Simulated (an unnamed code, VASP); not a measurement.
One calculation of Ba2TeAs, two programs

The input INCAR:

```
SYSTEM = Ba2TeAs
  PREC = Accurate
  ENCUT = 520
  EDIFF = 1E-6
  ISMEAR = 0
  SIGMA = 0.1
  LREAL = .FALSE.
  LASPH = .TRUE.
  NELM = 80
  ALGO = Normal
  ISIF = 2
  LWAVE = .FALSE.
  LCHARG = .FALSE.
  GGA = PE
  NBANDS = 24
```

File KPOINTS:

```
regular mesh
0
G
  6 6 2
  0 0 0
```

The input POSCAR:

```
Ba2TeAs
1.0
    5.1766423300      0.0000000000      0.0000000000
   -2.5883211700      4.4831037700      0.0000000000
    0.0000000000      0.0000000000      8.4291144200
Ba Te As
2 1 1
Direct
    0.0000000000      0.0000000000      0.3637072900
    0.3333333300      0.6666666700      0.9189998200
    0.3333333300      0.6666666700      0.5281501900
    0.0000000000      0.0000000000      0.0000000000
```

Input for the unnamed code:

```yaml
crystal:
  lattice:
    - [5.17664233, 0.0, 0.0]
    - [-2.58832117, 4.48310377, 0.0]
    - [0.0, 0.0, 8.42911442]
  atoms:
    - { symbol: Ba, position: [0.0, 0.0, 0.36370729] }
    - { symbol: Ba, position: [0.33333333, 0.66666667, 0.91899982] }
    - { symbol: Te, position: [0.33333333, 0.66666667, 0.52815019] }
    - { symbol: As, position: [0.0, 0.0, 0.0] }
basis:
  ecutwfc: 420
kpoints:
  mp_grid: { grid: [6, 6, 2] }
hamiltonian:
  xc: pbe
scf:
  occupations: { method: gaussian, width: 0.1 }
  lower_state_search: "off"
output:
  forces: true
  stress: true
  eigenvalues: true
```

Alike in both runs: task single point; functional PBE; k mesh 6 × 6 × 2; occupations gaussian, width 0.1 eV; no spin polarisation.

```csv
,VASP,unnamed code
version,VASP 6.6.1,unnamed code
potentials or method,"VASP PAW PBE potentials, release 64 (Ba_sv, Te, As), cutoff 520 eV","scalar-relativistic, plane waves, PAW"
valence electrons in the cell,31,51
```

VASP gave:

```
gap on the k mesh at the Fermi level (eV)                     : none
pressure (GPa)                                                : 2.8
traceless stress, the component that is largest in VASP (GPa) : -0.13
rms of the force components (eV/Å)                            : 0.162
```

**Question.** What did the unnamed code give for the same quantities?

**Answer.** gap on the k mesh at the Fermi level (eV): none; pressure (GPa): 2.5; traceless stress, the component that is largest in VASP (GPa): -0.14; rms of the force components (eV/Å): 0.157.

Atom by atom the forces differ by 0.009 eV/Å (rms over components). A gap of «none» marks a metal or a gap that the smearing closes. VASP's potentials hold 31 valence electrons a cell and the unnamed code's 51, so a difference there can come from the potentials and not from the codes.

The k mesh is coarse, so the values compare programs but aren't converged. Spin-orbit coupling is off throughout.

Run times:

|  | unnamed code | VASP |
| --- | --- | --- |
| wall time | 22 s | not given |
| run on | 1 thread | 1 core |
| processor | Intel Xeon at 2.5 GHz (Skylake/Cascade Lake) | Intel Xeon Platinum 8259CL (Skylake/Cascade Lake) |
| launch command | `dft run input.yaml --threads 1 --pin off --max-ram 2560MiB --backend cpu --events-out ev --progress --plain --runs-dir out` | `mpirun -np 1 vasp_std > vasp.out` |

Each time is that of a single run on a shared host, so it is rough. A time includes anything else that the run computed. The unnamed code was a development build. These times show the scale of the cost.
